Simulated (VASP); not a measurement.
Ca10Mg2S, 13 atoms in the cell. The cell holds a slab with vacuum, 13 atoms: a = 6.607 Å, b = 6.210 Å, c = 22.601 Å, α = 90.00°, β = 90.00°, γ = 90.00°. 

| Quantity | Value |
| --- | --- |
| Program | VASP 6.6.1 |
| Task | single point |
| Functional | PBE |
| Potentials or basis | VASP PAW PBE potentials, release 64 (Ca_sv, Mg, S) |
| Cutoff | 520 eV |
| k mesh | 3 × 3 × 1 |
| Occupations | gaussian, width 0.05 eV |
| Spin | no spin polarisation |
| Dipole correction | no |
| Further INCAR settings | ALGO = Normal; EDIFF = 1e-07; NBANDS = 67 |

Potentials or basis: VASP PAW PBE potentials, release 64 (Ca_sv, Mg, S).

The run is started by

```sh
$ cat potpaw_PBE.64/Ca_sv/POTCAR potpaw_PBE.64/Mg/POTCAR potpaw_PBE.64/S/POTCAR > POTCAR
$ mpirun -np 1 vasp_std > vasp.out
```

Hardware: 1 thread of Intel(R) Xeon(R) Platinum 8259CL CPU @ 2.50GHz (Skylake/Cascade Lake), with other jobs on the host.

How long does it take, and how much memory?

Wall time 13 min on 1 thread of Intel(R) Xeon(R) Platinum 8259CL CPU @ 2.50GHz (Skylake/Cascade Lake), on a shared host, peak memory 0.91 GiB. Counts: scf iterations 25, k points 5.
